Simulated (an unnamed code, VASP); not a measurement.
## One calculation of Ti3Al, two programs

```
CELL_PARAMETERS angstrom
2.77771 0.00000 0.00000
-1.38886 2.40557 0.00000
0.00000 0.00000 9.58453
ATOMIC_POSITIONS crystal
Ti 0.66667 0.33333 0.99331
Ti 0.33333 0.66667 0.73689
Ti 0.33333 0.66667 0.25577
Al 0.66667 0.33333 0.51403
```

Alike in both runs: task single point; functional PBEsol; k mesh 15 × 15 × 4; occupations gaussian, width 0.1 eV; no spin polarisation.

|  | VASP | unnamed code |
| --- | --- | --- |
| version | VASP 6.6.1 | unnamed code |
| potentials or method | VASP PAW PBE potentials, release 64 (Ti_sv, Al) | scalar-relativistic, plane waves, PAW |
| plane-wave cutoff (eV) | 520 | 420 |
| valence electrons in the cell | 39 | 39 |

The unnamed code gave:

* gap on the k mesh at the Fermi level (eV): none
* pressure (GPa): 4.5
* traceless stress, the component that is largest in VASP (GPa): -5.61
* rms of the force components (eV/Å): 0.563

Estimate VASP's values.

gap on the k mesh at the Fermi level (eV): none; pressure (GPa): 4.2; traceless stress, the component that is largest in VASP (GPa): -5.50; rms of the force components (eV/Å): 0.566.

VASP's potentials were made for PBE, not for PBEsol. Atom by atom the forces differ by 0.004 eV/Å (rms over components). A gap of «none» marks a metal or a gap that the smearing closes.
